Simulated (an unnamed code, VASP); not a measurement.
# Cu2O: VASP beside the unnamed code

```
CELL_PARAMETERS angstrom
4.29828 0.00000 0.00000
0.00000 4.29828 0.00000
0.00000 0.00000 4.29828
ATOMIC_POSITIONS crystal
Cu 0.25000 0.25000 0.25000
Cu 0.25000 0.75000 0.75000
Cu 0.75000 0.75000 0.25000
Cu 0.75000 0.25000 0.75000
O 0.00000 0.00000 0.00000
O 0.50000 0.50000 0.50000
```

Alike in both runs: task single point; functional PBE; k mesh 8 × 8 × 8; occupations gaussian, width 0.05 eV; collinear spin.

|  | VASP | unnamed code |
| --- | --- | --- |
| version | VASP 6.6.1 | unnamed code |
| potentials or method | VASP PAW PBE potentials, release 64 (Cu, O) | scalar-relativistic, plane waves, PAW |
| plane-wave cutoff (eV) | 600 | 420 |
| valence electrons in the cell | 56 | 88 |

VASP gave:

* gap on the k mesh at the Fermi level (eV): 0.48
* least direct gap on the mesh (eV): 0.48
* pressure (GPa): 0.7
* net moment per atom (μB): 0.00

Which values does the unnamed code return?

gap on the k mesh at the Fermi level (eV): 0.48; least direct gap on the mesh (eV): 0.48; pressure (GPa): 0.0; net moment per atom (μB): 0.00.

VASP's potentials hold 56 valence electrons a cell and the unnamed code's 88, so a difference there can come from the potentials and not from the codes. The unnamed code's warnings: seeded moment not kept.

Run times:

- unnamed code: 36 s of wall time on 8 threads of an AMD EPYC (Zen 3), started by `dft run input.yaml --threads 8 --pin off --max-ram 22528MiB --backend cpu --events-out ev --progress --plain --runs-dir out`.

Each time is that of a single run on a host shared with other jobs, which can slow it. A time includes anything else that the run computed. The unnamed code was a development build.
